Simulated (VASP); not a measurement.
# ZnO (P6_3mc) in VASP: single point with PBE

Aim: the single point of ZnO with PBE.

Program: VASP 6.6.1. These are calculated values, not measurements. Logs are shortened: lines on timing, memory, paths and dates and some standing lists are left out, and cuts for length are marked.

**1. The cell of the first run**

The structure is hexagonal, space group P6_3mc (No. 186). The conventional cell has a = 3.249 Å, b = 3.249 Å, c = 5.206 Å, α = 90.00°, β = 90.00°, γ = 120.00°. Within 2.6 Å of Zn (site symmetry 3m) lie 4 O at 1.97 to 1.98 Å. O (site symmetry 3m) has 4 Zn at 1.97 to 1.98 Å within 2.6 Å.

**2. Single point, PBE**

INCAR

```
SYSTEM = ZnO
  PREC = Accurate
  ENCUT = 600
  EDIFF = 1E-6
  ISMEAR = 0
  SIGMA = 0.01
  LREAL = .False.
  LASPH = .True.
  NELM = 120
  ALGO = Normal
  ISIF = 2
  LWAVE = .False.
  LCHARG = .False.
  GGA = PE
  NBANDS = 26
  GGA_COMPAT = .False.
```

KPOINTS

```
Automatic mesh
0
Gamma
  8 8 4
  0 0 0
```

POSCAR

```
ZnO
1.0
    3.2493080000      0.0000000000      0.0000000000
   -1.6246540000      2.8139832700      0.0000000000
    0.0000000000      0.0000000000      5.2057090000
Zn O
2 2
Direct
    0.3333333339      0.6666666679      0.5000000000
    0.6666666661      0.3333333321      0.0000000000
    0.6666666661      0.3333333321      0.3790100004
    0.3333333339      0.6666666679      0.8790100004
```

Potentials or basis: VASP PAW PBE potentials, release 64 (Zn, O).

The run is started by

```bash
$ cat potpaw_PBE.64/Zn/POTCAR potpaw_PBE.64/O/POTCAR > POTCAR
$ mpirun -np 1 vasp_std > vasp.out
```

OUTCAR:

```text
SYSTEM = ZnO
   PREC = Accurate
   ENCUT = 600
   EDIFF = 1E-6
   ISMEAR = 0
   LREAL = .False.
   LASPH = .True.
   NELM = 120
   ISIF = 2
   GGA = PE

 ion  position               nearest neighbor table
   1  0.333  0.667  0.500-   4 1.97   3 1.98   3 1.98   3 1.98
   2  0.667  0.333  0.000-   3 1.97   4 1.98   4 1.98   4 1.98
   3  0.667  0.333  0.379-   2 1.97   1 1.98   1 1.98   1 1.98
   4  0.333  0.667  0.879-   1 1.97   2 1.98   2 1.98   2 1.98

  LATTYP: Found a hexagonal cell.
 ALAT       =     3.2493080000
 C/A-ratio  =     1.6020977390

  Lattice vectors:

 A1 = (   3.2493080000,   0.0000000000,   0.0000000000)
 A2 = (  -1.6246540000,   2.8139832700,   0.0000000000)
 A3 = (   0.0000000000,   0.0000000000,   5.2057090000)

Analysis of symmetry for initial positions (statically):
=====================================================================
 Subroutine PRICEL returns:
 Original cell was already a primitive cell.

 Routine SETGRP: Setting up the symmetry group for a
 hexagonal supercell.

 Subroutine GETGRP returns: Found 12 space group operations
 (whereof  6 operations were pure point group operations)
 out of a pool of 24 trial point group operations.

The static configuration has the point symmetry C_3v.
 The point group associated with its full space group is C_6v.

Analysis of symmetry for dynamics (positions and initial velocities):
=====================================================================
 Subroutine PRICEL returns:
 Original cell was already a primitive cell.

 Routine SETGRP: Setting up the symmetry group for a
 hexagonal supercell.

 Subroutine GETGRP returns: Found 12 space group operations
 (whereof  6 operations were pure point group operations)
 out of a pool of 24 trial point group operations.

The dynamic configuration has the point symmetry C_3v.
 The point group associated with its full space group is C_6v.

 Subroutine INISYM returns: Found 12 space group operations
 (whereof  6 operations are pure point group operations),
 and found     1 'primitive' translations

----------------------------------------------------------------------------------------

                                     Primitive cell

  volume of cell :      47.5984

  direct lattice vectors                    reciprocal lattice vectors
     3.249308000  0.000000000  0.000000000     0.307757836  0.177684070  0.000000000
    -1.624654000  2.813983270  0.000000000     0.000000000  0.355368140  0.000000000
     0.000000000  0.000000000  5.205709000     0.000000000  0.000000000  0.192096792

  length of vectors
     3.249308000  3.249307998  5.205709000     0.355368140  0.355368140  0.192096792

  position of ions in fractional coordinates (direct lattice)
     0.333333334  0.666666668  0.500000000
     0.666666666  0.333333332  0.000000000
     0.666666666  0.333333332  0.379010000
     0.333333334  0.666666668  0.879010000

  ion indices of the primitive-cell ions
   primitive index   ion index
                 1           1
                 2           2
                 3           3
                 4           4

----------------------------------------------------------------------------------------

 KPOINTS: Automatic mesh

Automatic generation of k-mesh.
 Grid dimensions read from file:
 generate k-points for:    8    8    4

 Generating k-lattice:

  Cartesian coordinates                     Fractional coordinates (reciprocal lattice)
     0.038469730  0.022210509  0.000000000     0.125000000  0.000000000  0.000000000
     0.000000000  0.044421017  0.000000000     0.000000000  0.125000000  0.000000000
     0.000000000  0.000000000  0.048024198     0.000000000  0.000000000  0.250000000

  Length of vectors
     0.044421017  0.044421017  0.048024198

  Shift w.r.t. Gamma in fractional coordinates (k-lattice)
     0.000000000  0.000000000  0.000000000

 Subroutine IBZKPT returns following result:
 ===========================================

 Found     30 irreducible k-points:

 Following reciprocal coordinates:
            Coordinates               Weight
  0.000000  0.000000  0.000000      1.000000
  0.125000  0.000000  0.000000      6.000000
  0.250000  0.000000  0.000000      6.000000
  0.375000  0.000000  0.000000      6.000000
  0.500000  0.000000  0.000000      3.000000
  0.125000  0.125000  0.000000      6.000000
[... 16 lines left out ...]
  0.250000  0.000000  0.500000      6.000000
  0.375000  0.000000  0.500000      6.000000
 [... further k-points ...]
   k-points           NKPTS =     30   k-points in BZ     NKDIM =     30   number of bands    NBANDS=     26
   number of dos      NEDOS =    301   number of ions     NIONS =      4
   total plane-waves  NPLWV =  32928
   dimension x,y,z NGX =    28 NGY =   28 NGZ =   42
   dimension x,y,z NGXF=    56 NGYF=   56 NGZF=   84
   ions per type =               2   2
   NGX,Y,Z   is equivalent  to a cutoff of  14.33, 14.33, 13.41 a.u.
   NGXF,Y,Z  is equivalent  to a cutoff of  28.65, 28.65, 26.83 a.u.
 SYSTEM =  ZnO
   PREC   = accura    normal or accurate (medium, high low for compatibility)
   ISTART =      0    job   : 0-new  1-cont  2-samecut
   ICHARG =      2    charge: 1-file 2-atom 10-const
   ISPIN  =      1    spin polarized calculation?
   LNONCOLLINEAR =      F non collinear calculations
   LSORBIT =      F    spin-orbit coupling
   LASPH  =      T    aspherical Exc in radial PAW
   ENCUT  =  600.0 eV  44.10 Ry    6.64 a.u.   6.49  6.49 10.40*2*pi/ulx,y,z
   NELM   =    120;   NELMIN=  2; NELMDL= -5     # of ELM steps
   EDIFF  = 0.1E-05   stopping-criterion for ELM
   LREAL  =      F    real-space projection
   EDIFFG = 0.1E-04   stopping-criterion for IOM
   NSW    =      0    number of steps for IOM
   IBRION =     -1    ionic relax: 0-MD 1-quasi-New 2-CG
   NFREE  =      0    steps in history (QN), initial steepest desc. (CG)
   ISIF   =      2    stress and relaxation
   ISYM   =      2    0-nonsym 1-usesym 2-fastsym
   POTIM  = 0.5000    time-step for ionic-motion
   TEBEG  =    0.0;   TEEND  =   0.0 temperature during run
   PSTRESS=    0.0 pullay stress
   NELECT =      36.0000    total number of electrons
   NUPDOWN=      -1.0000    fix difference up-down
   EMIN   =  10.00;   EMAX   =-10.00  energy-range for DOS
   EFERMI =   0.00;   METHOD = LEGACY
   ISMEAR =     0;   SIGMA  =   0.01  broadening in eV -4-tet -1-fermi 0-gaus
   EFERMI_NEDOS =   21; number of points for ismear=-14 and -15
   IALGO  =     38    algorithm
   IMIX   =      4    mixing-type and parameters
     AMIX     =   0.40;   BMIX     =  1.00
     AMIX_MAG =   1.60;   BMIX_MAG =  1.00
  volume/ion in A,a.u.               =      11.90        80.30
  Fermi-wavevector in a.u.,A,eV,Ry     =   1.491574  2.818667 30.270160  2.224794
  Thomas-Fermi vector in A             =   2.604212
   LORBIT       =      0    0 simple, 1 ext, 2 COOP (PROOUT), +10 PAW based schemes
   GGA     = PE    functional components
   LHFCALC =     F    Hartree Fock is set to
   AEXX    =    0.0000 exact exchange contribution
   IVDW    =     0    specifies the selected vdW correction
   LEPSILON=     F    determine dielectric tensor
   LRPA    =     F    only Hartree local field effects (RPA)
 non-spin polarized calculation
 Gauss-broadening in eV      SIGMA  =   0.01
  energy-cutoff  :      600.00
  volume of cell :       47.60
 maximum number of plane-waves:      1616
 NGX is ok and might be reduce to    28

 number of electron      36.0000008 magnetization

 Free energy of the ion-electron system (eV)
  ---------------------------------------------------
  ext. energy  EPLUGINS =         0.00000000
  ---------------------------------------------------
  free energy    TOTEN  =       -17.82575407 eV

  energy without entropy =      -17.82575407  energy(sigma->0) =      -17.82575407

 E-fermi :   1.2878     XC(G=0): -10.9110

 val. band max:        1.1994312525   @ k =   0.0000   0.0000   0.0000
 cond. band min:       1.9901555371   @ k =   0.0000   0.0000   0.0000
 fundamental gap:      0.7907242846
 Fermi energy:         1.2877780175

 k-point     1 :       0.0000    0.0000    0.0000
  band No.  band energies     occupation
      1     -16.8887      2.00000
      2     -16.1574      2.00000
      3      -4.4881      2.00000
      4      -4.4881      2.00000
      5      -4.4488      2.00000
      6      -4.4268      2.00000
[... 18 lines left out ...]
     25      15.3274      0.00000
     26      15.3274      0.00000

 k-point     2 :       0.1250    0.0000    0.0000
  band No.  band energies     occupation
      1     -16.8044      2.00000
      2     -16.1213      2.00000
      3      -4.5839      2.00000
      4      -4.4403      2.00000
      5      -4.4001      2.00000
      6      -4.3350      2.00000
[... 18 lines left out ...]
     25      15.4767      0.00000
     26      15.4910      0.00000

 k-point     3 :       0.2500    0.0000    0.0000
  band No.  band energies     occupation
      1     -16.5870      2.00000
      2     -16.0408      2.00000
      3      -4.7466      2.00000
      4      -4.4021      2.00000
      5      -4.3367      2.00000
      6      -4.2213      2.00000
[... 18 lines left out ...]
     25      14.5329      0.00000
     26      15.3771      0.00000

 k-point     4 :       0.3750    0.0000    0.0000
  band No.  band energies     occupation
      1     -16.3357      2.00000
      2     -15.9834      2.00000
      3      -4.7901      2.00000
      4      -4.4611      2.00000
      5      -4.2597      2.00000
      6      -4.0151      2.00000
[... 18 lines left out ...]
     25      14.5290      0.00000
     26      15.3074      0.00000

 k-point     5 :       0.5000    0.0000    0.0000
  band No.  band energies     occupation
      1     -16.2062      2.00000
      2     -15.9817      2.00000
      3      -4.7222      2.00000
      4      -4.5220      2.00000
      5      -4.2373      2.00000
      6      -3.8676      2.00000
[... 18 lines left out ...]
     25      14.3858      0.00000
     26      15.4170      0.00000

 k-point     6 :       0.1250    0.1250    0.0000
  band No.  band energies     occupation
      1     -16.6533      2.00000
      2     -16.0630      2.00000
      3      -4.6648      2.00000
      4      -4.4561      2.00000
      5      -4.3303      2.00000
      6      -4.2882      2.00000
[... 427 lines left out ...]
 k-point    21 :       0.0000    0.0000    0.5000
  band No.  band energies     occupation
      1     -16.5330      2.00000
      2     -16.5330      2.00000
      3      -4.7132      2.00000
      4      -4.7132      2.00000
      5      -4.4160      2.00000
      6      -4.4160      2.00000
[... 18 lines left out ...]
     25      14.3386      0.00000
     26      14.3386      0.00000

 k-point    22 :       0.1250    0.0000    0.5000
  band No.  band energies     occupation
      1     -16.4700      2.00000
      2     -16.4700      2.00000
      3      -4.7598      2.00000
      4      -4.7598      2.00000
      5      -4.3699      2.00000
      6      -4.3699      2.00000
[... 18 lines left out ...]
     25      14.4731      0.00000
     26      14.4731      0.00000

 k-point    23 :       0.2500    0.0000    0.5000
  band No.  band energies     occupation
      1     -16.3143      2.00000
      2     -16.3143      2.00000
      3      -4.8532      2.00000
      4      -4.8532      2.00000
      5      -4.2364      2.00000
      6      -4.2364      2.00000
[... 18 lines left out ...]
     25      14.7155      0.00000
     26      14.7155      0.00000

 k-point    24 :       0.3750    0.0000    0.5000
  band No.  band energies     occupation
      1     -16.1531      2.00000
      2     -16.1531      2.00000
      3      -4.9058      2.00000
      4      -4.9058      2.00000
      5      -4.0626      2.00000
      6      -4.0626      2.00000
[... 18 lines left out ...]
     25      14.8476      0.00000
     26      14.8476      0.00000

 [... further k-points ...]

------------------------ aborting loop because EDIFF is reached ----------------------------------------

  FORCE on cell =-STRESS in cart. coord.  units (eV):
  Direction    XX          YY          ZZ          XY          YZ          ZX
  --------------------------------------------------------------------------------------
  -------------------------------------------------------------------------------------
  Total        1.5545465      1.5545465      2.0765276      0.0000000     -0.0000000      0.0000000
  in kB       52.3265418     52.3265417     69.8965953      0.0000000     -0.0000000      0.0000000
  external PRESSURE =      58.1832263 kB  Pullay stress =       0.0000000 kB

 VOLUME and BASIS-vectors are now :
 -----------------------------------------------------------------------------
  energy-cutoff  :      600.00
  volume of cell :       47.60
      direct lattice vectors                 reciprocal lattice vectors
     3.249308000  0.000000000  0.000000000     0.307757836  0.177684070  0.000000000
    -1.624654000  2.813983270  0.000000000     0.000000000  0.355368140  0.000000000
     0.000000000  0.000000000  5.205709000     0.000000000  0.000000000  0.192096792

 POSITION                                       TOTAL-FORCE (eV/Angst)
 -----------------------------------------------------------------------------------
     -0.00000      1.87599      2.60285         0.000000      0.000000     -0.074362
      1.62465      0.93799      0.00000        -0.000000     -0.000000     -0.074362
      1.62465      0.93799      1.97302         0.000000      0.000000      0.074362
     -0.00000      1.87599      4.57587        -0.000000      0.000000      0.074362
 -----------------------------------------------------------------------------------
    total drift:                                0.000000     -0.000004     -0.001350

  FREE ENERGIE OF THE ION-ELECTRON SYSTEM (eV)
  ---------------------------------------------------
  free  energy   TOTEN  =       -17.8257540682 eV

  energy  without entropy=      -17.8257540682  energy(sigma->0) =      -17.82575407
```

Run time: 17 s. Hardware: 1 thread of Intel Xeon 8481C, shared host; peak memory 0.19 GiB.

Results:

```yaml
Free_energy: -17.8258 eV
Pressure: 5.8 GPa
Largest_force: 0.074 eV/Å
Band_gap_on_the_k_mesh: 0.79 eV
```

Forces on the atoms (eV/Å):
```
Zn   0.000  0.000 -0.074
Zn   0.000  0.000 -0.074
O    0.000  0.000  0.074
O    0.000  0.000  0.074
```

Stress tensor (GPa, compression positive):
```
5.23 0.00 0.00
0.00 5.23 0.00
0.00 0.00 6.99
```

Levels at points of the mesh, in eV from the valence-band top:
```tsv
k point	band 15	band 16	band 17	band 18	band 19	band 20	band 21	band 22
(0.00, 0.00, 0.00)	-0.81	-0.07	0.00	0.00	0.79	5.21	8.26	12.85
(0.50, 0.00, 0.00)	-2.82	-2.28	-1.28	-0.83	5.77	6.86	7.62	8.48
(0.00, 0.00, 0.50)	-0.40	-0.40	-0.40	-0.40	3.46	3.46	10.12	10.12
(0.50, 0.00, 0.50)	-1.51	-1.51	-1.35	-1.35	5.72	5.72	8.42	8.42
```

Caveat: the cell stands under pressure; semilocal functionals underestimate gaps, and a narrow one can read as zero.
